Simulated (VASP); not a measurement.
# Co (P6_3/mmc) in VASP: a series of runs

Co is run at these levels: PBE; tasks: single point.

Program: VASP 6.6.1. These are calculated values, not measurements. Logs are shortened: lines on timing, memory, paths and dates and some standing lists are left out, and cuts for length are marked.

### 1 The cell of the first run

Symmetry: P6_3/mmc, No. 194, hexagonal system. The conventional cell has a = 2.458 Å, b = 2.458 Å, c = 3.961 Å, α = 90.00°, β = 90.00°, γ = 120.00°. Within 3.2 Å of Co (site symmetry -6m2) lie 12 Co at 2.44 to 2.46 Å.

### 2 Single point, PBE

The input, INCAR:

```
SYSTEM = Co
PREC = Accurate
ENCUT = 520
EDIFF = 1E-6
ISMEAR = -1
SIGMA = 0.1
LREAL = .False.
LASPH = .True.
NELM = 80
ALGO = Normal
ISIF = 2
LWAVE = .False.
LCHARG = .False.
GGA = PE
NBANDS = 16
```

The input, KPOINTS:

```
regular mesh
0
Gamma
  7 7 4
  0 0 0
```

The input, POSCAR:

```
Co
1.0
    2.4583936733      0.0000000000      0.0000000000
   -1.2291968366      2.1290313736      0.0000000000
    0.0000000000      0.0000000000      3.9606917934
Co
2
Direct
    0.3333333333      0.6666666667      0.2500000000
    0.6666666667      0.3333333333      0.7500000000
```

Potentials or basis: VASP PAW PBE potentials, release 64 (Co).

The run is started by

```console
> cat potpaw_PBE.64/Co/POTCAR > POTCAR
> mpirun -np 1 vasp_std > vasp.out
```

OUTCAR:

```text
SYSTEM = Co
   PREC = Accurate
   ENCUT = 520
   EDIFF = 1E-6
   ISMEAR = -1
   LREAL = .False.
   LASPH = .True.
   NELM = 80
   ISIF = 2
   GGA = PE

 ion  position               nearest neighbor table
   1  0.333  0.667  0.250-   2 2.44   2 2.44   2 2.44   2 2.44   2 2.44   2 2.44
   2  0.667  0.333  0.750-   1 2.44   1 2.44   1 2.44   1 2.44   1 2.44   1 2.44

  LATTYP: Found a hexagonal cell.
 ALAT       =     2.4583936733
 C/A-ratio  =     1.6110893208

  Lattice vectors:

 A1 = (   2.4583936733,   0.0000000000,   0.0000000000)
 A2 = (  -1.2291968366,   2.1290313736,   0.0000000000)
 A3 = (   0.0000000000,   0.0000000000,   3.9606917934)

Analysis of symmetry for initial positions (statically):
=====================================================================
 Subroutine PRICEL returns:
 Original cell was already a primitive cell.

 Routine SETGRP: Setting up the symmetry group for a
 hexagonal supercell.

 Subroutine GETGRP returns: Found 24 space group operations
 (whereof 12 operations were pure point group operations)
 out of a pool of 24 trial point group operations.

The static configuration has the point symmetry D_3d.
 The point group associated with its full space group is D_6h.

Analysis of symmetry for dynamics (positions and initial velocities):
=====================================================================
 Subroutine PRICEL returns:
 Original cell was already a primitive cell.

 Routine SETGRP: Setting up the symmetry group for a
 hexagonal supercell.

 Subroutine GETGRP returns: Found 24 space group operations
 (whereof 12 operations were pure point group operations)
 out of a pool of 24 trial point group operations.

The dynamic configuration has the point symmetry D_3d.
 The point group associated with its full space group is D_6h.

 Subroutine INISYM returns: Found 24 space group operations
 (whereof 12 operations are pure point group operations),
 and found     1 'primitive' translations

----------------------------------------------------------------------------------------

                                     Primitive cell

  volume of cell :      20.7302

  direct lattice vectors                    reciprocal lattice vectors
     2.458393673  0.000000000  0.000000000     0.406769677  0.234848582  0.000000000
    -1.229196837  2.129031374  0.000000000     0.000000000  0.469697165  0.000000000
     0.000000000  0.000000000  3.960691793     0.000000000  0.000000000  0.252481145

[... 81 lines left out ...]
   NELM   =     80;   NELMIN=  2; NELMDL= -5     # of ELM steps
   EDIFF  = 0.1E-05   stopping-criterion for ELM
   LREAL  =      F    real-space projection
   EDIFFG = 0.1E-04   stopping-criterion for IOM
   NSW    =      0    number of steps for IOM
   IBRION =     -1    ionic relax: 0-MD 1-quasi-New 2-CG
   NFREE  =      0    steps in history (QN), initial steepest desc. (CG)
   ISIF   =      2    stress and relaxation
   ISYM   =      2    0-nonsym 1-usesym 2-fastsym
   POTIM  = 0.5000    time-step for ionic-motion
   TEBEG  =    0.0;   TEEND  =   0.0 temperature during run
   PSTRESS=    0.0 pullay stress
   NELECT =      18.0000    total number of electrons
   NUPDOWN=      -1.0000    fix difference up-down
   EMIN   =  10.00;   EMAX   =-10.00  energy-range for DOS
   EFERMI =   0.00;   METHOD = LEGACY
   ISMEAR =    -1;   SIGMA  =   0.10  broadening in eV -4-tet -1-fermi 0-gaus
   EFERMI_NEDOS =   21; number of points for ismear=-14 and -15
   IALGO  =     38    algorithm
   IMIX   =      4    mixing-type and parameters
     AMIX     =   0.40;   BMIX     =  1.00
     AMIX_MAG =   1.60;   BMIX_MAG =  1.00
  volume/ion in A,a.u.               =      10.37        69.95
  Fermi-wavevector in a.u.,A,eV,Ry     =   1.561819  2.951411 33.188418  2.439280
  Thomas-Fermi vector in A             =   2.664829
   LORBIT       =      0    0 simple, 1 ext, 2 COOP (PROOUT), +10 PAW based schemes
   GGA     = PE    functional components
   LHFCALC =     F    Hartree Fock is set to
   AEXX    =    0.0000 exact exchange contribution
   IVDW    =     0    specifies the selected vdW correction
   LEPSILON=     F    determine dielectric tensor
   LRPA    =     F    only Hartree local field effects (RPA)
 non-spin polarized calculation
  energy-cutoff  :      520.00
  volume of cell :       20.73
 maximum number of plane-waves:       573
 NGX is ok and might be reduce to    18
   NGX =  9   NGY =  9   NGZ = 15

 number of electron      17.9999975 magnetization

 Free energy of the ion-electron system (eV)
  ---------------------------------------------------
  ext. energy  EPLUGINS =         0.00000000
  ---------------------------------------------------
  free energy    TOTEN  =       -13.75251376 eV

  energy without entropy =      -13.59702189  energy(sigma->0) =      -13.67476783

 E-fermi :  10.8441     XC(G=0): -13.6928

 val. band max:       10.8274348778   @ k =   0.0000   0.0000   0.0000
 cond. band min:      10.8607578987   @ k =   0.1429   0.0000   0.5000
 fundamental gap:      0.0333230209
 Fermi energy:        10.8441392764

 k-point     1 :       0.0000    0.0000    0.0000
  band No.  band energies     occupation
      1       1.7294      2.00000
      2       5.9922      2.00000
      3       8.9630      2.00000
      4       8.9630      2.00000
      5       8.9638      2.00000
      6       9.3271      2.00000
[... 433 lines left out ...]
      3       7.9155      2.00000
      4       7.9155      2.00000
      5       8.4340      2.00000
      6       8.4340      2.00000
[... 8 lines left out ...]
     15      21.9866      0.00000
     16      21.9866      0.00000

------------------------ aborting loop because EDIFF is reached ----------------------------------------

  FORCE on cell =-STRESS in cart. coord.  units (eV):
  Direction    XX          YY          ZZ          XY          YZ          ZX
  --------------------------------------------------------------------------------------
  -------------------------------------------------------------------------------------
  Total       -0.2585445     -0.2585445      0.0891743     -0.0000000      0.0000000      0.0000000
  in kB      -19.9821103    -19.9821103      6.8920108     -0.0000000      0.0000000      0.0000000
  external PRESSURE =     -11.0240699 kB  Pullay stress =       0.0000000 kB

 VOLUME and BASIS-vectors are now :
 -----------------------------------------------------------------------------
  energy-cutoff  :      520.00
  volume of cell :       20.73
      direct lattice vectors                 reciprocal lattice vectors
     2.458393673  0.000000000  0.000000000     0.406769677  0.234848582  0.000000000
    -1.229196837  2.129031374  0.000000000     0.000000000  0.469697165  0.000000000
     0.000000000  0.000000000  3.960691793     0.000000000  0.000000000  0.252481145

 POSITION                                       TOTAL-FORCE (eV/Angst)
 -----------------------------------------------------------------------------------
     -0.00000      1.41935      0.99017        -0.000000     -0.000000      0.000000
      1.22920      0.70968      2.97052         0.000000      0.000000      0.000000
 -----------------------------------------------------------------------------------
    total drift:                               -0.000000     -0.000000     -0.000000

  FREE ENERGIE OF THE ION-ELECTRON SYSTEM (eV)
  ---------------------------------------------------
  free  energy   TOTEN  =       -13.7525137645 eV

  energy  without entropy=      -13.5970218890  energy(sigma->0) =      -13.67476783
```

OSZICAR:

```text
N       E                     dE             d eps       ncg     rms          rms(c)
DAV:   1     0.757434487124E+02    0.75743E+02   -0.85967E+03   784   0.156E+03
DAV:   2    -0.139441145041E+02   -0.89688E+02   -0.82290E+02   768   0.241E+02
DAV:   3    -0.162814171835E+02   -0.23373E+01   -0.22722E+01   992   0.532E+01
DAV:   4    -0.163185350208E+02   -0.37118E-01   -0.37111E-01  1072   0.510E+00
DAV:   5    -0.163189604542E+02   -0.42543E-03   -0.42543E-03   960   0.517E-01    0.148E+01
DAV:   6    -0.141872923916E+02    0.21317E+01   -0.11128E+01   840   0.712E+01    0.503E+00
DAV:   7    -0.137954072100E+02    0.39189E+00   -0.15550E+00   880   0.251E+01    0.192E+00
DAV:   8    -0.137584166897E+02    0.36991E-01   -0.22143E-02  1224   0.271E+00    0.613E-01
DAV:   9    -0.137525099202E+02    0.59068E-02   -0.12294E-03  1112   0.397E-01    0.570E-02
DAV:  10    -0.137525130716E+02   -0.31514E-05   -0.72417E-05   920   0.943E-02    0.338E-02
DAV:  11    -0.137525137645E+02   -0.69289E-06   -0.30142E-06   960   0.311E-02
   1 F= -.13752514E+02 E0= -.13674768E+02  d E =-.155492E+00
```

It took 8.3 s on 1 thread of Intel Xeon 8259CL, shared host; peak memory 0.13 GiB.

Results:

```
Free energy            : -13.7525 eV
Pressure               : -1.1 GPa
Band gap on the k mesh : zero (band 9 reaches 11.13 eV, above the bottom of band 10 at 9.65 eV)
```

Stress tensor (GPa, compression positive):
```
-2.00  0.00  0.00
 0.00 -2.00  0.00
 0.00  0.00  0.69
```

Caveat: the k points lie up to 0.42 Å⁻¹ apart; the run has no spin polarisation. Spin polarisation is off, so any magnetic state and its effect on volume and gap are missing.

### 3 Single point, PBE

The input, INCAR:

```
SYSTEM = Co
PREC = Accurate ; ENCUT = 520
EDIFF = 1E-6 ; ISMEAR = -1
SIGMA = 0.1 ; LREAL = .FALSE.
LASPH = .TRUE. ; NELM = 80
ALGO = Normal ; ISIF = 2
LWAVE = .FALSE. ; LCHARG = .FALSE.
GGA = PE ; NBANDS = 16
```

The input, KPOINTS:

```
regular mesh
0
G
  9 9 5
  0 0 0
```

POSCAR is that of step 2.

Potentials or basis: VASP PAW PBE potentials, release 64 (Co).

The run is started by

```console
> cat potpaw_PBE.64/Co/POTCAR > POTCAR
> mpirun -np 1 vasp_std > vasp.out
```

Run time: 15 s. Hardware: 1 thread of Intel Xeon 8259CL, shared host; peak memory 0.13 GiB.

The run converged. Its results:

```yaml
Free_energy: -13.7247 eV
Pressure: -0.6 GPa
Band_gap_on_the_k_mesh: zero (band 9 reaches 11.21 eV, above the bottom of band 10 at 9.74 eV)
```

Stress tensor (GPa, compression positive):
```
-0.71  0.00  0.00
 0.00 -0.71  0.00
 0.00  0.00 -0.41
```

Levels at points of the mesh, in eV from the Fermi level:
| k point | band 7 | band 8 | band 9 | band 10 | band 11 | band 12 |
| --- | --- | --- | --- | --- | --- | --- |
| (0.00, 0.00, 0.00) | -1.50 | -1.13 | -1.13 | -0.03 | 0.12 | 0.12 |

Caveat: the run has no spin polarisation. Spin polarisation is off, so any magnetic state and its effect on volume and gap are missing.
